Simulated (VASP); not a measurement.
# MnO2 (R-3m) in VASP: single point with PBE+U

Aim: the single point of MnO2 with PBE+U.

All numbers are computed with VASP 6.6.1; they aren't measurements. Logs are shortened: lines on timing, memory, paths and dates and some standing lists are left out, and cuts for length are marked.

### Step 1. The cell of the first run

The structure is trigonal, space group R-3m (No. 166). Conventional cell: a = 3.019 Å, b = 3.019 Å, c = 14.532 Å, α = 90.00°, β = 90.00°, γ = 120.00°. Within 2.7 Å of Mn (site symmetry -3m) lie 6 O at 2.01 Å. Within 2.7 Å of O (site symmetry 3m) lie 3 Mn at 2.01 Å and 3 O at 2.66 Å.

### Step 2. Single point, PBE+U

Contents of INCAR:

```
  PREC = Accurate
  ENCUT = 520
  EDIFF = 1E-6
  ISMEAR = 0
  SIGMA = 0.02
  LREAL = F
  LASPH = T
  NELM = 150
  ALGO = Normal
  ISIF = 2
  LWAVE = F
  LCHARG = F
  LMAXMIX = 4
  LDAU = T
  LDAUTYPE = 2
  LDAUL = 2 -1
  LDAUU = 3.9 0
  LDAUJ = 0 0
  LDAUPRINT = 1
  GGA = PE
  NBANDS = 20
```

Contents of KPOINTS:

```
Automatic mesh
0
Gamma
  12 12 12
```

Contents of POSCAR:

```
MnO2
1.0
    1.5094582422      0.8714861224      4.8439403982
   -1.5094582422      0.8714861224      4.8439403982
    0.0000000000     -1.7429722449      4.8439403982
Mn O
1 2
Direct
    0.0000000000      0.0000000000      0.0000000000
    0.2643644900      0.2643644900      0.2643644900
    0.7356355100      0.7356355100      0.7356355100
```

Potentials or basis: VASP PAW PBE potentials, release 64 (Mn_pv, O).

Started as:

```sh
cat potpaw_PBE.64/Mn_pv/POTCAR potpaw_PBE.64/O/POTCAR > POTCAR
mpirun -np 1 vasp_std > vasp.out
```

OUTCAR:

```text
PREC = Accurate
   ENCUT = 520
   EDIFF = 1E-6
   ISMEAR = 0
   LREAL = F
   LASPH = T
   NELM = 150
   ISIF = 2
   GGA = PE

 ion  position               nearest neighbor table
   1  0.000  0.000  0.000-   3 2.01   2 2.01   3 2.01   3 2.01   2 2.01   2 2.01
   2  0.264  0.264  0.264-   1 2.01   1 2.01   1 2.01
   3  0.736  0.736  0.736-   1 2.01   1 2.01   1 2.01

  LATTYP: Found a trigonal (rhomboedric) cell.
 ALAT       =     5.1479812381
 COS(alpha) =     0.8280515398

  Lattice vectors:

 A1 = (   1.5094582422,   0.8714861224,   4.8439403982)
 A2 = (  -1.5094582422,   0.8714861224,   4.8439403982)
 A3 = (   0.0000000000,  -1.7429722449,   4.8439403982)

Analysis of symmetry for initial positions (statically):
=====================================================================
 Subroutine PRICEL returns:
 Original cell was already a primitive cell.

 Routine SETGRP: Setting up the symmetry group for a
 trigonal (rhombohedral) supercell.

 Subroutine GETGRP returns: Found 12 space group operations
 (whereof 12 operations were pure point group operations)
 out of a pool of 12 trial point group operations.

The static configuration has the point symmetry D_3d.

Analysis of symmetry for dynamics (positions and initial velocities):
=====================================================================
 Subroutine PRICEL returns:
 Original cell was already a primitive cell.

 Routine SETGRP: Setting up the symmetry group for a
 trigonal (rhombohedral) supercell.

 Subroutine GETGRP returns: Found 12 space group operations
 (whereof 12 operations were pure point group operations)
 out of a pool of 12 trial point group operations.

The dynamic configuration has the point symmetry D_3d.

 Subroutine INISYM returns: Found 12 space group operations
 (whereof 12 operations are pure point group operations),
 and found     1 'primitive' translations

----------------------------------------------------------------------------------------

                                     Primitive cell

  volume of cell :      38.2324

  direct lattice vectors                    reciprocal lattice vectors
     1.509458242  0.871486122  4.843940398     0.331244672  0.191244200  0.068814499
    -1.509458242  0.871486122  4.843940398    -0.331244672  0.191244200  0.068814499
     0.000000000 -1.742972245  4.843940398     0.000000000 -0.382488401  0.068814499

  length of vectors
     5.147981238  5.147981238  5.147981238     0.388629402  0.388629402  0.388629402

  position of ions in fractional coordinates (direct lattice)
     0.000000000  0.000000000  0.000000000
     0.264364490  0.264364490  0.264364490
     0.735635510  0.735635510  0.735635510

  ion indices of the primitive-cell ions
   primitive index   ion index
                 1           1
                 2           2
                 3           3

----------------------------------------------------------------------------------------

 KPOINTS: Automatic mesh

Automatic generation of k-mesh.
 Grid dimensions read from file:
 generate k-points for:   12   12   12

 Generating k-lattice:

  Cartesian coordinates                     Fractional coordinates (reciprocal lattice)
     0.027603723  0.015937017  0.005734542     0.083333333 -0.000000000 -0.000000000
    -0.027603723  0.015937017  0.005734542    -0.000000000  0.083333333 -0.000000000
     0.000000000 -0.031874033  0.005734542    -0.000000000 -0.000000000  0.083333333

[... 40 lines left out ...]
   total plane-waves  NPLWV =  64000
   dimension x,y,z NGX =    40 NGY =   40 NGZ =   40
   dimension x,y,z NGXF=    80 NGYF=   80 NGZF=   80
   ions per type =               1   2
   NGX,Y,Z   is equivalent  to a cutoff of  12.92, 12.92, 12.92 a.u.
   NGXF,Y,Z  is equivalent  to a cutoff of  25.83, 25.83, 25.83 a.u.
 SYSTEM =  unknown system
   PREC   = accura    normal or accurate (medium, high low for compatibility)
   ISTART =      0    job   : 0-new  1-cont  2-samecut
   ICHARG =      2    charge: 1-file 2-atom 10-const
   ISPIN  =      1    spin polarized calculation?
   LNONCOLLINEAR =      F non collinear calculations
   LSORBIT =      F    spin-orbit coupling
   LASPH  =      T    aspherical Exc in radial PAW
   ENCUT  =  520.0 eV  38.22 Ry    6.18 a.u.   9.57  9.57  9.57*2*pi/ulx,y,z
   NELM   =    150;   NELMIN=  2; NELMDL= -5     # of ELM steps
   EDIFF  = 0.1E-05   stopping-criterion for ELM
   LREAL  =      F    real-space projection
   EDIFFG = 0.1E-04   stopping-criterion for IOM
   NSW    =      0    number of steps for IOM
   IBRION =     -1    ionic relax: 0-MD 1-quasi-New 2-CG
   NFREE  =      0    steps in history (QN), initial steepest desc. (CG)
   ISIF   =      2    stress and relaxation
   ISYM   =      2    0-nonsym 1-usesym 2-fastsym
   POTIM  = 0.5000    time-step for ionic-motion
   TEBEG  =    0.0;   TEEND  =   0.0 temperature during run
   PSTRESS=    0.0 pullay stress
   NELECT =      25.0000    total number of electrons
   NUPDOWN=      -1.0000    fix difference up-down
   EMIN   =  10.00;   EMAX   =-10.00  energy-range for DOS
   EFERMI =   0.00;   METHOD = LEGACY
   ISMEAR =     0;   SIGMA  =   0.02  broadening in eV -4-tet -1-fermi 0-gaus
   EFERMI_NEDOS =   21; number of points for ismear=-14 and -15
   IALGO  =     38    algorithm
   IMIX   =      4    mixing-type and parameters
     AMIX     =   0.40;   BMIX     =  1.00
     AMIX_MAG =   1.60;   BMIX_MAG =  1.00
  volume/ion in A,a.u.               =      12.74        86.00
  Fermi-wavevector in a.u.,A,eV,Ry     =   1.420946  2.685199 27.471360  2.019088
  Thomas-Fermi vector in A             =   2.541808
   LORBIT       =      0    0 simple, 1 ext, 2 COOP (PROOUT), +10 PAW based schemes
 LDA+U is selected, type is set to LDAUTYPE =  2
   angular momentum for each species LDAUL =     2   -1
   U (eV)           for each species LDAUU =   3.9  0.0
   J (eV)           for each species LDAUJ =   0.0  0.0
   GGA     = PE    functional components
   LHFCALC =     F    Hartree Fock is set to
   AEXX    =    0.0000 exact exchange contribution
   IVDW    =     0    specifies the selected vdW correction
   LEPSILON=     F    determine dielectric tensor
   LRPA    =     F    only Hartree local field effects (RPA)
 non-spin polarized calculation
 Gauss-broadening in eV      SIGMA  =   0.02
  energy-cutoff  :      520.00
  volume of cell :       38.23
 maximum number of plane-waves:      1057
 NGX is ok and might be reduce to    40
   NGX = 19   NGY = 19   NGZ = 19

atom =   1  type =  1  l = 2

 onsite density matrix

spin component  1

  0.4899  0.0000 -0.0000 -0.1018 -0.0000
  0.0000  0.4217 -0.0000  0.0000 -0.1018
 -0.0000 -0.0000  0.6290 -0.0000 -0.0000
 -0.1018  0.0000 -0.0000  0.4217 -0.0000
 -0.0000 -0.1018 -0.0000 -0.0000  0.4899

spin component  2

  0.4899  0.0000 -0.0000 -0.1018 -0.0000
  0.0000  0.4217 -0.0000  0.0000 -0.1018
 -0.0000 -0.0000  0.6290 -0.0000 -0.0000
 -0.1018  0.0000 -0.0000  0.4217 -0.0000
 -0.0000 -0.1018 -0.0000 -0.0000  0.4899

 occupancies and eigenvectors

  o =  0.3485  v =  0.0000  0.8118  0.0000  0.0000  0.5840  0.0000  0.0000  0.0000  0.0000  0.0000      0.0000  0.0000  0.0000  0.0000  0.0000  0.0000  0.0000  0.0000  0.0000  0.0000
  o =  0.3485  v =  0.0000  0.0000  0.0000  0.0000  0.0000  0.0000  0.8118  0.0000  0.0000  0.5840      0.0000  0.0000  0.0000  0.0000  0.0000  0.0000  0.0000  0.0000  0.0000  0.0000
  o =  0.3485  v =  0.0000  0.0000  0.0000  0.0000  0.0000 -0.5840  0.0000 -0.0000 -0.8118 -0.0000      0.0000  0.0000  0.0000  0.0000  0.0000  0.0000  0.0000  0.0000  0.0000  0.0000
  o =  0.3485  v = -0.5840  0.0000 -0.0000 -0.8118 -0.0000  0.0000  0.0000  0.0000  0.0000  0.0000      0.0000  0.0000  0.0000  0.0000  0.0000  0.0000  0.0000  0.0000  0.0000  0.0000
  o =  0.5631  v =  0.0000 -0.5840  0.0000  0.0000  0.8118  0.0000  0.0000  0.0000  0.0000  0.0000      0.0000  0.0000  0.0000  0.0000  0.0000  0.0000  0.0000  0.0000  0.0000  0.0000
  o =  0.5631  v =  0.0000  0.0000  0.0000  0.0000  0.0000  0.0000 -0.5840  0.0000  0.0000  0.8118      0.0000  0.0000  0.0000  0.0000  0.0000  0.0000  0.0000  0.0000  0.0000  0.0000
  o =  0.5631  v = -0.8118  0.0000  0.0000  0.5840  0.0000  0.0000  0.0000  0.0000  0.0000  0.0000      0.0000  0.0000  0.0000  0.0000  0.0000  0.0000  0.0000  0.0000  0.0000  0.0000
  o =  0.5631  v =  0.0000  0.0000  0.0000  0.0000  0.0000 -0.8118  0.0000  0.0000  0.5840  0.0000      0.0000  0.0000  0.0000  0.0000  0.0000  0.0000  0.0000  0.0000  0.0000  0.0000
  o =  0.6290  v =  0.0000  0.0000  1.0000  0.0000 -0.0000  0.0000  0.0000  0.0000  0.0000  0.0000      0.0000  0.0000  0.0000  0.0000  0.0000  0.0000  0.0000  0.0000  0.0000  0.0000
  o =  0.6290  v =  0.0000  0.0000  0.0000  0.0000  0.0000  0.0000  0.0000  1.0000  0.0000 -0.0000      0.0000  0.0000  0.0000  0.0000  0.0000  0.0000  0.0000  0.0000  0.0000  0.0000

 number of electron      24.9999995 magnetization

 Free energy of the ion-electron system (eV)
  ---------------------------------------------------
  ext. energy  EPLUGINS =         0.00000000
  ---------------------------------------------------
  free energy    TOTEN  =       -17.32916430 eV

  energy without entropy =      -17.32721807  energy(sigma->0) =      -17.32819119

 E-fermi :   1.4880     XC(G=0): -10.0124

 val. band max:        1.4872557201   @ k =  -0.4167   0.4167   0.0000
 cond. band min:       1.4886208463   @ k =  -0.3333   0.5000   0.0833
 fundamental gap:      0.0013651262
 Fermi energy:         1.4880226285

 k-point     1 :       0.0000    0.0000    0.0000
  band No.  band energies     occupation
      1     -46.9791      2.00000
      2     -46.9791      2.00000
      3     -46.7464      2.00000
      4     -16.9091      2.00000
      5     -15.2783      2.00000
      6      -3.4005      2.00000
[... 541 lines left out ...]
     19      14.8837      0.00000
     20      16.4667      0.00000

 [... further k-points ...]

------------------------ aborting loop because EDIFF is reached ----------------------------------------

  FORCE on cell =-STRESS in cart. coord.  units (eV):
  Direction    XX          YY          ZZ          XY          YZ          ZX
  --------------------------------------------------------------------------------------
  -------------------------------------------------------------------------------------
  Total       -6.9171252     -6.9171252     -3.8792519      0.0000000      0.0000000     -0.0000000
  in kB     -289.8708847   -289.8708846   -162.5649618      0.0000000      0.0000000     -0.0000000
  external PRESSURE =    -247.4355770 kB  Pullay stress =       0.0000000 kB

 VOLUME and BASIS-vectors are now :
 -----------------------------------------------------------------------------
  energy-cutoff  :      520.00
  volume of cell :       38.23
      direct lattice vectors                 reciprocal lattice vectors
     1.509458242  0.871486122  4.843940398     0.331244672  0.191244200  0.068814499
    -1.509458242  0.871486122  4.843940398    -0.331244672  0.191244200  0.068814499
     0.000000000 -1.742972245  4.843940398     0.000000000 -0.382488401  0.068814499

 POSITION                                       TOTAL-FORCE (eV/Angst)
 -----------------------------------------------------------------------------------
      0.00000      0.00000      0.00000        -0.000000     -0.000000      0.000000
      0.00000     -0.00000      3.84170         0.000000     -0.000000      1.982152
      0.00000     -0.00000     10.69012         0.000000      0.000000     -1.982152
 -----------------------------------------------------------------------------------
    total drift:                               -0.000000     -0.000000      0.000000

  FREE ENERGIE OF THE ION-ELECTRON SYSTEM (eV)
  ---------------------------------------------------
  free  energy   TOTEN  =       -17.3291643002 eV

  energy  without entropy=      -17.3272180722  energy(sigma->0) =      -17.32819119
```

It took 4.6 min on 1 thread of Intel Xeon Platinum 8488C (Sapphire Rapids), shared host; peak memory 0.32 GiB.

What came out:

```yaml
Free_energy: -17.3292 eV
Pressure: -24.7 GPa
Largest_force: 1.982 eV/Å
Band_gap_on_the_k_mesh: zero (an odd number of electrons rules out a gap without spin polarisation)
```

Forces on the atoms (eV/Å):
```
Mn   0.000  0.000  0.000
O    0.000  0.000  1.982
O    0.000  0.000 -1.982
```

Stress tensor (GPa, compression positive):
```
-28.99   0.00   0.00
  0.00 -28.99   0.00
  0.00   0.00 -16.26
```

Levels at points of the mesh, in eV from the Fermi level:
```
           k point  band 9  band 10  band 11  band 12  band 13  band 14  band 15  band 16  band 17  band 18
(0.00, 0.00, 0.00)   -1.16    -1.16    -0.86    -0.54    -0.54     0.58     3.27     3.27     6.40     9.96
(0.50, 0.00, 0.00)   -3.00    -2.33    -1.81    -0.32    -0.18     0.22     2.65     3.20    11.42    12.24
(0.50, 0.50, 0.00)   -2.60    -2.41    -1.58    -0.39    -0.18     0.16     2.78     3.25    10.66    11.97
(0.50, 0.50, 0.50)   -1.86    -1.20    -1.20    -0.54    -0.54     0.65     3.29     3.29     8.29     8.62
```

Eigenvalues of the final occupation matrices:
| site | spin | trace | eigenvalues |
| --- | --- | --- | --- |
| site 1 d | 1 | 2.45 | 0.35 0.35 0.56 0.56 0.63 |
| site 1 d | 2 | 2.45 | 0.35 0.35 0.56 0.56 0.63 |

Caveat: the cell stands under tension; an odd number of electrons without spin polarisation forces a metal; a magnetic or distorted state may lie lower; the run has no spin polarisation; U without spin polarisation on a metal has little footing. Spin polarisation is off, so any magnetic state and its effect on volume and gap are missing.
